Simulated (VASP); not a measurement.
# LiWO2 (P-3m1) in VASP: further runs

Runs on LiWO2. Level: PBE. Tasks: single point.

Program: VASP 6.6.1. These are calculated values, not measurements. Logs are shortened: lines on timing, memory, paths and dates and some standing lists are left out, and cuts for length are marked.

## Step 1: The cell of the first run

The structure is trigonal, space group P-3m1 (No. 164). Conventional cell: a = 2.770 Å, b = 2.770 Å, c = 5.585 Å, α = 90.00°, β = 90.00°, γ = 120.00°. Li (site symmetry -3m) has 6 O at 2.09 Å and 6 Li at 2.77 Å and 2 W at 2.79 Å within 2.8 Å. W (site symmetry -3m) has 6 O at 2.15 Å and 6 W at 2.77 Å and 2 Li at 2.79 Å within 2.8 Å. O (site symmetry 3m) has 3 Li at 2.09 Å and 3 W at 2.15 Å and 6 O at 2.77 Å within 2.8 Å.

## Step 2: Single point, PBE

INCAR

```
SYSTEM = LiWO2
  ALGO = Normal
  EDIFF = 1E-7
  ENCUT = 520
  GGA = PE
  ISIF = 2
  ISMEAR = 0
  LASPH = .TRUE.
  LCHARG = .FALSE.
  LREAL = .FALSE.
  LWAVE = .FALSE.
  NBANDS = 22
  NELM = 100
  PREC = Accurate
  SIGMA = 0.1
```

KPOINTS

```
k-points
0
G
  21 21 8
  0 0 0
```

POSCAR

```
LiWO2
1.0
    2.7696569237      0.0000000000      0.0000000000
   -1.3848284619      2.3985932557      0.0000000000
    0.0000000000      0.0000000000      5.5851360424
Li W O
1 1 2
Direct
    0.0000000000      0.0000000000      0.5000000000
    0.0000000000      0.0000000000      0.0000000000
    0.3333333333      0.6666666667      0.2579262259
    0.6666666667      0.3333333333      0.7420737741
```

Potentials or basis: VASP PAW PBE potentials, release 64 (Li_sv, W_sv, O).

The run is started by

```console
> cat potpaw_PBE.64/Li_sv/POTCAR potpaw_PBE.64/W_sv/POTCAR potpaw_PBE.64/O/POTCAR > POTCAR
> mpirun -np 1 vasp_std > vasp.out
```

OUTCAR:

```text
SYSTEM = LiWO2
   EDIFF = 1E-7
   ENCUT = 520
   GGA = PE
   ISIF = 2
   ISMEAR = 0
   LASPH = .TRUE.
   LREAL = .FALSE.
   NELM = 100
   PREC = Accurate

 ion  position               nearest neighbor table
   1  0.000  0.000  0.500-   3 2.09   4 2.09   4 2.09   3 2.09   4 2.09   3 2.09   2 2.79   2 2.79

   2  0.000  0.000  0.000-   3 2.15   4 2.15   4 2.15   3 2.15   4 2.15   3 2.15   1 2.79   1 2.79

   3  0.333  0.667  0.258-   1 2.09   1 2.09   1 2.09   2 2.15   2 2.15   2 2.15
   4  0.667  0.333  0.742-   1 2.09   1 2.09   1 2.09   2 2.15   2 2.15   2 2.15

  LATTYP: Found a hexagonal cell.
 ALAT       =     2.7696569237
 C/A-ratio  =     2.0165443578

  Lattice vectors:

 A1 = (   2.7696569237,   0.0000000000,   0.0000000000)
 A2 = (  -1.3848284619,   2.3985932557,   0.0000000000)
 A3 = (   0.0000000000,   0.0000000000,   5.5851360424)

Analysis of symmetry for initial positions (statically):
=====================================================================
 Subroutine PRICEL returns:
 Original cell was already a primitive cell.

 Routine SETGRP: Setting up the symmetry group for a
 hexagonal supercell.

 Subroutine GETGRP returns: Found 12 space group operations
 (whereof 12 operations were pure point group operations)
 out of a pool of 24 trial point group operations.

The static configuration has the point symmetry D_3d.

Analysis of symmetry for dynamics (positions and initial velocities):
=====================================================================
 Subroutine PRICEL returns:
 Original cell was already a primitive cell.

 Routine SETGRP: Setting up the symmetry group for a
 hexagonal supercell.

 Subroutine GETGRP returns: Found 12 space group operations
 (whereof 12 operations were pure point group operations)
 out of a pool of 24 trial point group operations.

The dynamic configuration has the point symmetry D_3d.

 Subroutine INISYM returns: Found 12 space group operations
 (whereof 12 operations are pure point group operations),
 and found     1 'primitive' translations

----------------------------------------------------------------------------------------

                                     Primitive cell

[... 90 lines left out ...]
   LSORBIT =      F    spin-orbit coupling
   LASPH  =      T    aspherical Exc in radial PAW
   ENCUT  =  520.0 eV  38.22 Ry    6.18 a.u.   5.15  5.15 10.38*2*pi/ulx,y,z
   NELM   =    100;   NELMIN=  2; NELMDL= -5     # of ELM steps
   EDIFF  = 0.1E-06   stopping-criterion for ELM
   LREAL  =      F    real-space projection
   EDIFFG = 0.1E-05   stopping-criterion for IOM
   NSW    =      0    number of steps for IOM
   IBRION =     -1    ionic relax: 0-MD 1-quasi-New 2-CG
   NFREE  =      0    steps in history (QN), initial steepest desc. (CG)
   ISIF   =      2    stress and relaxation
   ISYM   =      2    0-nonsym 1-usesym 2-fastsym
   POTIM  = 0.5000    time-step for ionic-motion
   TEBEG  =    0.0;   TEEND  =   0.0 temperature during run
   PSTRESS=    0.0 pullay stress
   NELECT =      29.0000    total number of electrons
   NUPDOWN=      -1.0000    fix difference up-down
   EMIN   =  10.00;   EMAX   =-10.00  energy-range for DOS
   EFERMI =   0.00;   METHOD = LEGACY
   ISMEAR =     0;   SIGMA  =   0.10  broadening in eV -4-tet -1-fermi 0-gaus
   EFERMI_NEDOS =   21; number of points for ismear=-14 and -15
   IALGO  =     38    algorithm
   IMIX   =      4    mixing-type and parameters
     AMIX     =   0.40;   BMIX     =  1.00
     AMIX_MAG =   1.60;   BMIX_MAG =  1.00
  volume/ion in A,a.u.               =       9.28        62.60
  Fermi-wavevector in a.u.,A,eV,Ry     =   1.508002  2.849711 30.940620  2.274071
  Thomas-Fermi vector in A             =   2.618514
   LORBIT       =      0    0 simple, 1 ext, 2 COOP (PROOUT), +10 PAW based schemes
   GGA     = PE    functional components
   LHFCALC =     F    Hartree Fock is set to
   AEXX    =    0.0000 exact exchange contribution
   IVDW    =     0    specifies the selected vdW correction
   LEPSILON=     F    determine dielectric tensor
   LRPA    =     F    only Hartree local field effects (RPA)
 non-spin polarized calculation
 Gauss-broadening in eV      SIGMA  =   0.10
  energy-cutoff  :      520.00
  volume of cell :       37.10
 maximum number of plane-waves:      1017
 NGX is ok and might be reduce to    24
   NGX = 11   NGY = 11   NGZ = 21

 number of electron      28.9999996 magnetization

 Free energy of the ion-electron system (eV)
  ---------------------------------------------------
  ext. energy  EPLUGINS =         0.00000000
  ---------------------------------------------------
  free energy    TOTEN  =       -31.68379187 eV

  energy without entropy =      -31.67939729  energy(sigma->0) =      -31.68159458

 E-fermi :   8.3905     XC(G=0): -12.1318

 val. band max:        8.3901204205   @ k =  -0.2381  -0.4762   0.1250
 cond. band min:       8.3943687176   @ k =   0.2857   0.1429   0.2500
 fundamental gap:      0.0042482971
 Fermi energy:         8.3905073217

 k-point     1 :       0.0000    0.0000    0.0000
  band No.  band energies     occupation
      1     -66.8331      2.00000
      2     -37.4226      2.00000
      3     -31.2563      2.00000
      4     -30.4582      2.00000
      5     -30.4582      2.00000
      6     -12.5757      2.00000
[... 589 lines left out ...]
     21      18.2149      0.00000
     22      21.6678      0.00000

 [... further k-points ...]

------------------------ aborting loop because EDIFF is reached ----------------------------------------

  FORCE on cell =-STRESS in cart. coord.  units (eV):
  Direction    XX          YY          ZZ          XY          YZ          ZX
  --------------------------------------------------------------------------------------
  -------------------------------------------------------------------------------------
  Total        0.2856755      0.2856755      0.3163996     -0.0000000      0.0000000      0.0000000
  in kB       12.3357974     12.3357974     13.6624983     -0.0000000      0.0000000      0.0000000
  external PRESSURE =      12.7780311 kB  Pullay stress =       0.0000000 kB

 VOLUME and BASIS-vectors are now :
 -----------------------------------------------------------------------------
  energy-cutoff  :      520.00
  volume of cell :       37.10
      direct lattice vectors                 reciprocal lattice vectors
     2.769656924  0.000000000  0.000000000     0.361055549  0.208455518  0.000000000
    -1.384828462  2.398593256  0.000000000     0.000000000  0.416911036  0.000000000
     0.000000000  0.000000000  5.585136042     0.000000000  0.000000000  0.179046668

 POSITION                                       TOTAL-FORCE (eV/Angst)
 -----------------------------------------------------------------------------------
      0.00000      0.00000      2.79257         0.000000      0.000000      0.000000
      0.00000      0.00000      0.00000         0.000000      0.000000      0.000000
     -0.00000      1.59906      1.44055        -0.000000     -0.000000      0.125402
      1.38483      0.79953      4.14458         0.000000      0.000000     -0.125402
 -----------------------------------------------------------------------------------
    total drift:                               -0.000000      0.000000      0.000000

  FREE ENERGIE OF THE ION-ELECTRON SYSTEM (eV)
  ---------------------------------------------------
  free  energy   TOTEN  =       -31.6837918725 eV

  energy  without entropy=      -31.6793972920  energy(sigma->0) =      -31.68159458
```

OSZICAR:

```text
N       E                     dE             d eps       ncg     rms          rms(c)
DAV:   1     0.246455194159E+03    0.24646E+03   -0.14967E+04 15452   0.145E+03
DAV:   2    -0.204150487882E+02   -0.26687E+03   -0.25508E+03 17508   0.414E+02
DAV:   3    -0.358027407679E+02   -0.15388E+02   -0.15211E+02 23328   0.908E+01
DAV:   4    -0.363626659761E+02   -0.55993E+00   -0.55782E+00 21736   0.117E+01
DAV:   5    -0.363673618389E+02   -0.46959E-02   -0.46954E-02 19012   0.118E+00    0.293E+01
DAV:   6    -0.319004050434E+02    0.44670E+01   -0.17853E+01 18306   0.344E+01    0.993E+00
DAV:   7    -0.317313962708E+02    0.16901E+00   -0.16574E+00 17792   0.956E+00    0.726E+00
DAV:   8    -0.316954393014E+02    0.35957E-01   -0.37411E-01 18804   0.513E+00    0.127E+00
DAV:   9    -0.316850111021E+02    0.10428E-01   -0.28117E-02 17716   0.146E+00    0.309E-01
DAV:  10    -0.316838204310E+02    0.11907E-02   -0.11053E-02 19324   0.868E-01    0.235E-01
DAV:  11    -0.316837718711E+02    0.48560E-04   -0.10753E-03 17892   0.269E-01    0.335E-02
DAV:  12    -0.316837910053E+02   -0.19134E-04   -0.41604E-05 18018   0.488E-02    0.450E-03
DAV:  13    -0.316837919345E+02   -0.92924E-06   -0.20504E-06 21458   0.115E-02    0.220E-03
DAV:  14    -0.316837918725E+02    0.61991E-07   -0.17975E-07 14562   0.341E-03
   1 F= -.31683792E+02 E0= -.31681595E+02  d E =-.439458E-02
```

stdout:

```text
POSCAR found type information on POSCAR LiW O
 POSCAR found :  3 types and       4 ions
 scaLAPACK will be used
 LDA part: xc-table for (Slater+PW92), standard interpolation
 POSCAR, INCAR and KPOINTS ok, starting setup
 FFT: planning ... GRIDC
 FFT: planning ... GRID_SOFT
 FFT: planning ... GRID
 WAVECAR not read
 entering main loop
```

Run time: 4.2 min. Hardware: 1 thread of Intel Xeon Platinum 8259CL at 2.50GHz (Skylake/Cascade Lake), shared host; peak memory 0.38 GiB.

Results:

```
Free energy            : -31.6838 eV
Largest force          : 0.125 eV/Å
Band gap on the k mesh : zero (an odd number of electrons rules out a gap without spin polarisation)
```

Forces in eV/Å, atoms in the order of the input:
```
Li   0.000  0.000  0.000
W    0.000  0.000  0.000
O    0.000  0.000  0.125
O    0.000  0.000 -0.125
```

Caveat: the cutoff is under 1.25 times the usual one of these potentials, so pressure, stress and relaxed cells hold a basis-set (Pulay) error; spin-orbit coupling is left out, which moves the levels of the heavy elements; an odd number of electrons without spin polarisation forces a metal; a magnetic or distorted state may lie lower.

## Step 3: Single point, PBE

INCAR

```
ALGO = Normal ; EDIFF = 1E-7
ENCUT = 520 ; GGA = PE
ISIF = 2 ; ISMEAR = 0
LASPH = T ; LCHARG = F
LREAL = F ; LWAVE = F
NBANDS = 22 ; NELM = 100
PREC = Accurate ; SIGMA = 0.1
```

KPOINTS

```
k-points
0
Gamma
  21 21 8
```

POSCAR is that of step 2.

Potentials or basis: VASP PAW PBE potentials, release 64 (Li_sv, W_sv, O).

The run is started by

```console
> cat potpaw_PBE.64/Li_sv/POTCAR potpaw_PBE.64/W_sv/POTCAR potpaw_PBE.64/O/POTCAR > POTCAR
> mpirun -np 1 vasp_std > vasp.out
```

OUTCAR:

```text
EDIFF = 1E-7
   ENCUT = 520
   GGA = PE
   ISIF = 2
   ISMEAR = 0
   LASPH = T
   LREAL = F
   NELM = 100
   PREC = Accurate

 ion  position               nearest neighbor table
   1  0.000  0.000  0.500-   3 2.09   4 2.09   4 2.09   3 2.09   4 2.09   3 2.09   2 2.79   2 2.79

   2  0.000  0.000  0.000-   3 2.15   4 2.15   4 2.15   3 2.15   4 2.15   3 2.15   1 2.79   1 2.79

   3  0.333  0.667  0.258-   1 2.09   1 2.09   1 2.09   2 2.15   2 2.15   2 2.15
   4  0.667  0.333  0.742-   1 2.09   1 2.09   1 2.09   2 2.15   2 2.15   2 2.15

  LATTYP: Found a hexagonal cell.
 ALAT       =     2.7696569237
 C/A-ratio  =     2.0165443578

  Lattice vectors:

 A1 = (   2.7696569237,   0.0000000000,   0.0000000000)
 A2 = (  -1.3848284619,   2.3985932557,   0.0000000000)
 A3 = (   0.0000000000,   0.0000000000,   5.5851360424)

Analysis of symmetry for initial positions (statically):
=====================================================================
 Subroutine PRICEL returns:
 Original cell was already a primitive cell.

 Routine SETGRP: Setting up the symmetry group for a
 hexagonal supercell.

 Subroutine GETGRP returns: Found 12 space group operations
 (whereof 12 operations were pure point group operations)
 out of a pool of 24 trial point group operations.

The static configuration has the point symmetry D_3d.

Analysis of symmetry for dynamics (positions and initial velocities):
=====================================================================
 Subroutine PRICEL returns:
 Original cell was already a primitive cell.

 Routine SETGRP: Setting up the symmetry group for a
 hexagonal supercell.

 Subroutine GETGRP returns: Found 12 space group operations
 (whereof 12 operations were pure point group operations)
 out of a pool of 24 trial point group operations.

The dynamic configuration has the point symmetry D_3d.

[... 118 lines left out ...]
   EFERMI_NEDOS =   21; number of points for ismear=-14 and -15
   IALGO  =     38    algorithm
   IMIX   =      4    mixing-type and parameters
     AMIX     =   0.40;   BMIX     =  1.00
     AMIX_MAG =   1.60;   BMIX_MAG =  1.00
  volume/ion in A,a.u.               =       9.28        62.60
  Fermi-wavevector in a.u.,A,eV,Ry     =   1.508002  2.849711 30.940620  2.274071
  Thomas-Fermi vector in A             =   2.618514
   LORBIT       =      0    0 simple, 1 ext, 2 COOP (PROOUT), +10 PAW based schemes
   GGA     = PE    functional components
   LHFCALC =     F    Hartree Fock is set to
   AEXX    =    0.0000 exact exchange contribution
   IVDW    =     0    specifies the selected vdW correction
   LEPSILON=     F    determine dielectric tensor
   LRPA    =     F    only Hartree local field effects (RPA)
 non-spin polarized calculation
 Gauss-broadening in eV      SIGMA  =   0.10
  energy-cutoff  :      520.00
  volume of cell :       37.10
 maximum number of plane-waves:      1017
 NGX is ok and might be reduce to    24
   NGX = 11   NGY = 11   NGZ = 21

 number of electron      28.9999996 magnetization

 Free energy of the ion-electron system (eV)
  ---------------------------------------------------
  ext. energy  EPLUGINS =         0.00000000
  ---------------------------------------------------
  free energy    TOTEN  =       -31.68379187 eV

  energy without entropy =      -31.67939729  energy(sigma->0) =      -31.68159458

 E-fermi :   8.3905     XC(G=0): -12.1318

 val. band max:        8.3901204205   @ k =  -0.2381  -0.4762   0.1250
 cond. band min:       8.3943687176   @ k =   0.2857   0.1429   0.2500
 fundamental gap:      0.0042482971
 Fermi energy:         8.3905073217

 k-point     1 :       0.0000    0.0000    0.0000
  band No.  band energies     occupation
      1     -66.8331      2.00000
      2     -37.4226      2.00000
      3     -31.2563      2.00000
      4     -30.4582      2.00000
      5     -30.4582      2.00000
      6     -12.5757      2.00000
[... 589 lines left out ...]
     21      18.2149      0.00000
     22      21.6678      0.00000

 [... further k-points ...]

------------------------ aborting loop because EDIFF is reached ----------------------------------------

  FORCE on cell =-STRESS in cart. coord.  units (eV):
  Direction    XX          YY          ZZ          XY          YZ          ZX
  --------------------------------------------------------------------------------------
  -------------------------------------------------------------------------------------
  Total        0.2856755      0.2856755      0.3163996     -0.0000000      0.0000000      0.0000000
  in kB       12.3357974     12.3357974     13.6624983     -0.0000000      0.0000000      0.0000000
  external PRESSURE =      12.7780311 kB  Pullay stress =       0.0000000 kB

 VOLUME and BASIS-vectors are now :
 -----------------------------------------------------------------------------
  energy-cutoff  :      520.00
  volume of cell :       37.10
      direct lattice vectors                 reciprocal lattice vectors
     2.769656924  0.000000000  0.000000000     0.361055549  0.208455518  0.000000000
    -1.384828462  2.398593256  0.000000000     0.000000000  0.416911036  0.000000000
     0.000000000  0.000000000  5.585136042     0.000000000  0.000000000  0.179046668

 POSITION                                       TOTAL-FORCE (eV/Angst)
 -----------------------------------------------------------------------------------
      0.00000      0.00000      2.79257         0.000000      0.000000      0.000000
      0.00000      0.00000      0.00000         0.000000      0.000000      0.000000
     -0.00000      1.59906      1.44055        -0.000000     -0.000000      0.125402
      1.38483      0.79953      4.14458         0.000000      0.000000     -0.125402
 -----------------------------------------------------------------------------------
    total drift:                               -0.000000      0.000000      0.000000

  FREE ENERGIE OF THE ION-ELECTRON SYSTEM (eV)
  ---------------------------------------------------
  free  energy   TOTEN  =       -31.6837918725 eV

  energy  without entropy=      -31.6793972920  energy(sigma->0) =      -31.68159458
```

OSZICAR:

```text
N       E                     dE             d eps       ncg     rms          rms(c)
DAV:   1     0.246455194159E+03    0.24646E+03   -0.14967E+04 15452   0.145E+03
DAV:   2    -0.204150487882E+02   -0.26687E+03   -0.25508E+03 17508   0.414E+02
DAV:   3    -0.358027407679E+02   -0.15388E+02   -0.15211E+02 23328   0.908E+01
DAV:   4    -0.363626659761E+02   -0.55993E+00   -0.55782E+00 21736   0.117E+01
DAV:   5    -0.363673618389E+02   -0.46959E-02   -0.46954E-02 19012   0.118E+00    0.293E+01
DAV:   6    -0.319004050434E+02    0.44670E+01   -0.17853E+01 18306   0.344E+01    0.993E+00
DAV:   7    -0.317313962708E+02    0.16901E+00   -0.16574E+00 17792   0.956E+00    0.726E+00
DAV:   8    -0.316954393014E+02    0.35957E-01   -0.37411E-01 18804   0.513E+00    0.127E+00
DAV:   9    -0.316850111021E+02    0.10428E-01   -0.28117E-02 17716   0.146E+00    0.309E-01
DAV:  10    -0.316838204310E+02    0.11907E-02   -0.11053E-02 19324   0.868E-01    0.235E-01
DAV:  11    -0.316837718711E+02    0.48560E-04   -0.10753E-03 17892   0.269E-01    0.335E-02
DAV:  12    -0.316837910053E+02   -0.19134E-04   -0.41604E-05 18018   0.488E-02    0.450E-03
DAV:  13    -0.316837919345E+02   -0.92924E-06   -0.20504E-06 21458   0.115E-02    0.220E-03
DAV:  14    -0.316837918725E+02    0.61991E-07   -0.17975E-07 14562   0.341E-03
   1 F= -.31683792E+02 E0= -.31681595E+02  d E =-.439458E-02
```

stdout:

```text
POSCAR found type information on POSCAR LiW O
 POSCAR found :  3 types and       4 ions
 scaLAPACK will be used
 LDA part: xc-table for (Slater+PW92), standard interpolation
 POSCAR, INCAR and KPOINTS ok, starting setup
 FFT: planning ... GRIDC
 FFT: planning ... GRID_SOFT
 FFT: planning ... GRID
 WAVECAR not read
 entering main loop
```

It took 4.4 min on 1 thread of Intel Xeon Platinum 8259CL at 2.50GHz (Skylake/Cascade Lake), shared host; peak memory 0.38 GiB.

Results:

| Property | Result |
| --- | --- |
| Free energy | -31.6838 eV |
| Largest force | 0.125 eV/Å |
| Band gap on the k mesh | zero (an odd number of electrons rules out a gap without spin polarisation) |

Forces on the atoms (eV/Å):
```
Li   0.000  0.000  0.000
W    0.000  0.000  0.000
O    0.000  0.000  0.125
O    0.000  0.000 -0.125
```

Levels at points of the mesh, in eV from the Fermi level:
```tsv
k point	band 11	band 12	band 13	band 14	band 15	band 16	band 17	band 18
(0.00, 0.00, 0.00)	-4.66	-3.20	-3.20	-2.46	-0.35	-0.35	2.85	3.17
(0.00, 0.00, 0.50)	-5.17	-3.25	-3.25	-1.61	-0.36	-0.36	3.18	3.24
```

Caveat: the cutoff is under 1.25 times the usual one of these potentials, so pressure, stress and relaxed cells hold a basis-set (Pulay) error; spin-orbit coupling is left out, which moves the levels of the heavy elements; an odd number of electrons without spin polarisation forces a metal; a magnetic or distorted state may lie lower.
